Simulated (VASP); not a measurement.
# Cs4Hg (Ccce) in VASP: single point with PBE

Aim: the single point of Cs4Hg with PBE.

All numbers are computed with VASP 6.6.1; they aren't measurements. Logs are shortened: lines on timing, memory, paths and dates and some standing lists are left out, and cuts for length are marked.

### Step 1. The cell of the first run

It takes space group Ccce (No. 68, orthorhombic). Conventional cell: a = 9.329 Å, b = 16.823 Å, c = 9.226 Å, α = 90.00°, β = 90.00°, γ = 90.00°. Within 5.3 Å of Cs (site symmetry 1) lie 2 Hg at 3.92 to 4.03 Å and 9 Cs at 4.49 to 5.28 Å. Hg (site symmetry 222) has 8 Cs at 3.92 to 4.03 Å within 5.1 Å.

The cell was generated, and may not be a known phase.

### Step 2. Single point, PBE

INCAR reads:

```
SYSTEM = Cs4Hg
PREC = Accurate ; ENCUT = 500
EDIFF = 1E-6 ; ISMEAR = 0
SIGMA = 0.2 ; LREAL = .FALSE.
LASPH = .TRUE. ; NELM = 120
ALGO = Normal ; ISIF = 2
LWAVE = .FALSE. ; LCHARG = .FALSE.
GGA = PE ; NBANDS = 59
GGA_COMPAT = .FALSE.
```

KPOINTS reads:

```
Automatic mesh
0
G
  3 3 2
  0 0 0
```

POSCAR reads:

```
Cs4Hg
1.0
    4.6645111517     -8.4113724059      0.0000000000
    4.6645111517      8.4113724059      0.0000000000
    0.0000000000      0.0000000000      9.2256845563
Cs Hg
8 2
Direct
    0.4471069039      0.2047899916      0.8177890341
    0.5528930961      0.7952100084      0.8177890341
    0.2047899916      0.4471069039      0.1822109659
    0.7952100084      0.5528930961      0.1822109659
    0.0528930961      0.2952100084      0.6822109659
    0.9471069039      0.7047899916      0.6822109659
    0.2952100084      0.0528930961      0.3177890341
    0.7047899916      0.9471069039      0.3177890341
    0.0000000000      0.0000000000      0.0000000000
    0.5000000000      0.5000000000      0.5000000000
```

Potentials or basis: VASP PAW PBE potentials, release 64 (Cs_sv, Hg).

Started as:

```console
$ cat potpaw_PBE.64/Cs_sv/POTCAR potpaw_PBE.64/Hg/POTCAR > POTCAR
$ mpirun -np 1 vasp_std > vasp.out
```

OUTCAR:

```text
SYSTEM = Cs4Hg
   PREC = Accurate
   ENCUT = 500
   EDIFF = 1E-6
   ISMEAR = 0
   LREAL = .FALSE.
   LASPH = .TRUE.
   NELM = 120
   ISIF = 2
   GGA = PE

 ion  position               nearest neighbor table
   1  0.447  0.205  0.818-
   2  0.553  0.795  0.818-
   3  0.205  0.447  0.182-
   4  0.795  0.553  0.182-
   5  0.053  0.295  0.682-
   6  0.947  0.705  0.682-
   7  0.295  0.053  0.318-
   8  0.705  0.947  0.318-
   9  0.000  0.000  0.000-
  10  0.500  0.500  0.500-

  LATTYP: Found a base centered orthorhombic cell.
 ALAT       =     9.3290223034
 B/A-ratio  =     1.8032698674
 C/A-ratio  =     0.9889229821

  Lattice vectors:

 A1 = (   4.6645111517,  -8.4113724059,   0.0000000000)
 A2 = (   4.6645111517,   8.4113724059,   0.0000000000)
 A3 = (   0.0000000000,   0.0000000000,   9.2256845563)

Analysis of symmetry for initial positions (statically):
=====================================================================
 Subroutine PRICEL returns:
 Original cell was already a primitive cell.

 Routine SETGRP: Setting up the symmetry group for a
 base centered orthorhombic supercell.

 Subroutine GETGRP returns: Found  8 space group operations
 (whereof  4 operations were pure point group operations)
 out of a pool of  8 trial point group operations.

The static configuration has the point symmetry D_2 .
 The point group associated with its full space group is D_2h.

Analysis of symmetry for dynamics (positions and initial velocities):
=====================================================================
 Subroutine PRICEL returns:
 Original cell was already a primitive cell.

 Routine SETGRP: Setting up the symmetry group for a
 base centered orthorhombic supercell.

 Subroutine GETGRP returns: Found  8 space group operations
 (whereof  4 operations were pure point group operations)
 out of a pool of  8 trial point group operations.

The dynamic configuration has the point symmetry D_2 .
 The point group associated with its full space group is D_2h.

 Subroutine INISYM returns: Found  8 space group operations
 (whereof  4 operations are pure point group operations),
 and found     1 'primitive' translations

----------------------------------------------------------------------------------------

                                     Primitive cell

  volume of cell :     723.9384

  direct lattice vectors                    reciprocal lattice vectors
     4.664511152 -8.411372406  0.000000000     0.107192369 -0.059443332  0.000000000
     4.664511152  8.411372406  0.000000000     0.107192369  0.059443332  0.000000000
     0.000000000  0.000000000  9.225684556     0.000000000  0.000000000  0.108393041

  length of vectors
     9.618152111  9.618152111  9.225684556     0.122571259  0.122571259  0.108393041

  position of ions in fractional coordinates (direct lattice)
     0.447106904  0.204789992  0.817789034
     0.552893096  0.795210008  0.817789034
     0.204789992  0.447106904  0.182210966
     0.795210008  0.552893096  0.182210966
     0.052893096  0.295210008  0.682210966
     0.947106904  0.704789992  0.682210966
     0.295210008  0.052893096  0.317789034
     0.704789992  0.947106904  0.317789034
     0.000000000  0.000000000  0.000000000
     0.500000000  0.500000000  0.500000000

  ion indices of the primitive-cell ions
   primitive index   ion index
                 1           1
                 2           2
                 3           3
                 4           4
                 5           5
                 6           6
                 7           7
                 8           8
                 9           9
                10          10

----------------------------------------------------------------------------------------

 KPOINTS: Automatic mesh

Automatic generation of k-mesh.
 Grid dimensions read from file:
 generate k-points for:    3    3    2

 Generating k-lattice:

  Cartesian coordinates                     Fractional coordinates (reciprocal lattice)
     0.035730790 -0.019814444  0.000000000     0.333333333  0.000000000  0.000000000
     0.035730790  0.019814444  0.000000000     0.000000000  0.333333333  0.000000000
     0.000000000  0.000000000  0.054196520     0.000000000  0.000000000  0.500000000

  Length of vectors
     0.040857086  0.040857086  0.054196520

  Shift w.r.t. Gamma in fractional coordinates (k-lattice)
     0.000000000  0.000000000  0.000000000

 Subroutine IBZKPT returns following result:
 ===========================================

 Found      8 irreducible k-points:

 Following reciprocal coordinates:
            Coordinates               Weight
  0.000000  0.000000  0.000000      1.000000
  0.333333  0.000000  0.000000      4.000000
  0.333333  0.333333  0.000000      2.000000
 -0.333333  0.333333  0.000000      2.000000
  0.000000  0.000000  0.500000      1.000000
  0.333333  0.000000  0.500000      4.000000
  0.333333  0.333333  0.500000      2.000000
 -0.333333  0.333333  0.500000      2.000000
   k-points           NKPTS =      8   k-points in BZ     NKDIM =      8   number of bands    NBANDS=     59
   number of dos      NEDOS =    301   number of ions     NIONS =     10
   total plane-waves  NPLWV = 343000
   dimension x,y,z NGX =    70 NGY =   70 NGZ =   70
   dimension x,y,z NGXF=   140 NGYF=  140 NGZF=  140
   ions per type =               8   2
   NGX,Y,Z   is equivalent  to a cutoff of  12.10, 12.10, 12.61 a.u.
   NGXF,Y,Z  is equivalent  to a cutoff of  24.20, 24.20, 25.23 a.u.
 SYSTEM =  Cs4Hg
   PREC   = accura    normal or accurate (medium, high low for compatibility)
   ISTART =      0    job   : 0-new  1-cont  2-samecut
   ICHARG =      2    charge: 1-file 2-atom 10-const
   ISPIN  =      1    spin polarized calculation?
   LNONCOLLINEAR =      F non collinear calculations
   LSORBIT =      F    spin-orbit coupling
   LASPH  =      T    aspherical Exc in radial PAW
   ENCUT  =  500.0 eV  36.75 Ry    6.06 a.u.  17.54 17.54 16.82*2*pi/ulx,y,z
   NELM   =    120;   NELMIN=  2; NELMDL= -5     # of ELM steps
   EDIFF  = 0.1E-05   stopping-criterion for ELM
   LREAL  =      F    real-space projection
[... 7 lines left out ...]
   TEBEG  =    0.0;   TEEND  =   0.0 temperature during run
   PSTRESS=    0.0 pullay stress
   NELECT =      96.0000    total number of electrons
   NUPDOWN=      -1.0000    fix difference up-down
   EMIN   =  10.00;   EMAX   =-10.00  energy-range for DOS
   EFERMI =   0.00;   METHOD = LEGACY
   ISMEAR =     0;   SIGMA  =   0.20  broadening in eV -4-tet -1-fermi 0-gaus
   EFERMI_NEDOS =   21; number of points for ismear=-14 and -15
   IALGO  =     38    algorithm
   IMIX   =      4    mixing-type and parameters
     AMIX     =   0.40;   BMIX     =  1.00
     AMIX_MAG =   1.60;   BMIX_MAG =  1.00
  volume/ion in A,a.u.               =      72.39       488.54
  Fermi-wavevector in a.u.,A,eV,Ry     =   0.834830  1.577600  9.482460  0.696941
  Thomas-Fermi vector in A             =   1.948287
   LORBIT       =      0    0 simple, 1 ext, 2 COOP (PROOUT), +10 PAW based schemes
   GGA     = PE    functional components
   LHFCALC =     F    Hartree Fock is set to
   AEXX    =    0.0000 exact exchange contribution
   IVDW    =     0    specifies the selected vdW correction
   LEPSILON=     F    determine dielectric tensor
   LRPA    =     F    only Hartree local field effects (RPA)
 non-spin polarized calculation
 Gauss-broadening in eV      SIGMA  =   0.20
  energy-cutoff  :      500.00
  volume of cell :      723.94
 maximum number of plane-waves:     18411
 NGX is ok and might be reduce to    70
   NGX = 35   NGY = 35   NGZ = 33

 number of electron      96.0000015 magnetization

 Free energy of the ion-electron system (eV)
  ---------------------------------------------------
  ext. energy  EPLUGINS =         0.00000000
  ---------------------------------------------------
  free energy    TOTEN  =        -7.77984783 eV

  energy without entropy =       -7.55446538  energy(sigma->0) =       -7.66715661

 E-fermi :   1.3366     XC(G=0):  -6.5278

 val. band max:        1.3256900910   @ k =   0.3333   0.0000   0.5000
 cond. band min:       1.3417117831   @ k =   0.3333   0.0000   0.0000
 fundamental gap:      0.0160216920
 Fermi energy:         1.3365606698

 k-point     1 :       0.0000    0.0000    0.0000
  band No.  band energies     occupation
      1     -22.2784      2.00000
      2     -22.2570      2.00000
      3     -22.2494      2.00000
      4     -22.2457      2.00000
      5     -22.2436      2.00000
      6     -22.2424      2.00000
[... 51 lines left out ...]
     58       2.5643      0.00000
     59       2.6711      0.00000

 k-point     2 :       0.3333    0.0000    0.0000
  band No.  band energies     occupation
      1     -22.2717      2.00000
      2     -22.2568      2.00000
      3     -22.2549      2.00000
      4     -22.2492      2.00000
      5     -22.2464      2.00000
      6     -22.2418      2.00000
[... 51 lines left out ...]
     58       2.5564      0.00000
     59       2.6890      0.00000

 k-point     3 :       0.3333    0.3333    0.0000
  band No.  band energies     occupation
      1     -22.2625      2.00000
      2     -22.2621      2.00000
      3     -22.2579      2.00000
      4     -22.2533      2.00000
      5     -22.2437      2.00000
      6     -22.2426      2.00000
[... 246 lines left out ...]
      5     -22.2496      2.00000
      6     -22.2496      2.00000
[... 51 lines left out ...]
     58       2.6804      0.00000
     59       2.8025      0.00000

 k-point     8 :      -0.3333    0.3333    0.5000
  band No.  band energies     occupation
      1     -22.2624      2.00000
      2     -22.2624      2.00000
      3     -22.2530      2.00000
      4     -22.2530      2.00000
      5     -22.2468      2.00000
      6     -22.2468      2.00000
[... 51 lines left out ...]
     58       2.6384      0.00000
     59       2.8200      0.00000

------------------------ aborting loop because EDIFF is reached ----------------------------------------

  FORCE on cell =-STRESS in cart. coord.  units (eV):
  Direction    XX          YY          ZZ          XY          YZ          ZX
  --------------------------------------------------------------------------------------
  -------------------------------------------------------------------------------------
  Total        2.8051232      3.5109348      2.6419676      0.0000000      0.0000000      0.0000000
  in kB        6.2081318      7.7701920      5.8470455      0.0000000      0.0000000      0.0000000
  external PRESSURE =       6.6084564 kB  Pullay stress =       0.0000000 kB

 VOLUME and BASIS-vectors are now :
 -----------------------------------------------------------------------------
  energy-cutoff  :      500.00
  volume of cell :      723.94
      direct lattice vectors                 reciprocal lattice vectors
     4.664511152 -8.411372406  0.000000000     0.107192369 -0.059443332  0.000000000
     4.664511152  8.411372406  0.000000000     0.107192369  0.059443332  0.000000000
     0.000000000  0.000000000  9.225684556     0.000000000  0.000000000  0.108393041

 POSITION                                       TOTAL-FORCE (eV/Angst)
 -----------------------------------------------------------------------------------
      3.04078     -2.03822      7.54466         0.005480     -0.028216     -0.012903
      6.28824      2.03822      7.54466        -0.005480      0.028216     -0.012903
      3.04078      2.03822      1.68102         0.005480      0.028216      0.012903
      6.28824     -2.03822      1.68102        -0.005480     -0.028216      0.012903
      1.62373      2.03822      6.29386        -0.005480      0.028216      0.012903
      7.70529     -2.03822      6.29386         0.005480     -0.028216      0.012903
      1.62373     -2.03822      2.93182        -0.005480     -0.028216     -0.012903
      7.70529      2.03822      2.93182         0.005480      0.028216     -0.012903
      0.00000      0.00000      0.00000         0.000000      0.000000      0.000000
      4.66451      0.00000      4.61284         0.000000      0.000000      0.000000
 -----------------------------------------------------------------------------------
    total drift:                                0.000000      0.000000     -0.000000

  FREE ENERGIE OF THE ION-ELECTRON SYSTEM (eV)
  ---------------------------------------------------
  free  energy   TOTEN  =        -7.7798478260 eV

  energy  without entropy=       -7.5544653846  energy(sigma->0) =       -7.66715661
```

Wall time 8.3 min (1 thread of Intel Xeon 8259CL, shared host); peak memory 0.83 GiB.

Results:

* Free energy: -7.7798 eV
* Pressure: 0.7 GPa
* Largest force: 0.032 eV/Å
* Band gap on the k mesh: zero (bands 48 and 49 overlap by 0.04 eV)

Forces on the atoms (eV/Å):
```
Cs   0.005 -0.028 -0.013
Cs  -0.005  0.028 -0.013
Cs   0.005  0.028  0.013
Cs  -0.005 -0.028  0.013
Cs  -0.005  0.028  0.013
Cs   0.005 -0.028  0.013
Cs  -0.005 -0.028 -0.013
Cs   0.005  0.028 -0.013
Hg   0.000  0.000  0.000
Hg   0.000  0.000  0.000
```

Levels at points of the mesh, in eV from the Fermi level:
```csv
k point,band 46,band 47,band 48,band 49,band 50,band 51
"(0.00, 0.00, 0.00)",-0.46,-0.43,-0.14,0.19,0.31,0.32
"(0.00, 0.00, 0.50)",-0.91,-0.13,-0.13,0.27,0.27,0.51
```

Caveat: spin-orbit coupling is left out, which moves the levels of the heavy elements.
